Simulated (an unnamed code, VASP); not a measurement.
# B4Pb in VASP and in the unnamed code

```
B Pb
1.0
    -2.73898    2.73898    2.73898
     2.73898   -2.73898    2.73898
     2.73898    2.73898   -2.73898
B Pb
4 1
Direct
  0.50000 0.50000 0.50000
  0.50000 0.00000 0.00000
  0.00000 0.00000 0.50000
  0.00000 0.50000 0.00000
  0.00000 0.00000 0.00000
```

Change from the starting cell: species swapped into the Hg4Pt type (Im-3m, No. 229).

Alike in both runs: functional PBE; k mesh 10 × 10 × 10; occupations gaussian, width 0.1 eV; no spin polarisation.

The unnamed code relaxed the structure, and its values are those at the end. VASP's run is a single point on that final structure, the one shown.

```csv
,VASP,unnamed code
version,VASP 6.6.1,unnamed code
potentials or method,"VASP PAW PBE potentials, release 64 (B, Pb_d)","scalar-relativistic, plane waves, PAW"
plane-wave cutoff (eV),520,420
valence electrons in the cell,26,26
```

```csv
,VASP,unnamed code,unnamed code less VASP
gap on the k mesh at the Fermi level (eV),none,none,-
pressure (GPa),-0.1,0.0,+0.05
```

A gap of «none» marks a metal or a gap that the smearing closes. With one functional, cell and mesh, what is left measures potentials, basis and numerics.

Neither program's run includes spin-orbit coupling.

Cost of the runs:

- unnamed code: 7.5 s of wall time on 1 thread of an Intel Xeon 6975P-C (Granite Rapids), started by `dft run input.yaml --threads 1 --pin off --max-ram 2048MiB --backend cpu --events-out ev --progress --plain --runs-dir out`.

Each run was timed once on a host shared with other jobs, which can slow it. The unnamed code's time covers its whole relaxation, of 3 steps. The unnamed code was a development build. These times show the scale of the cost.
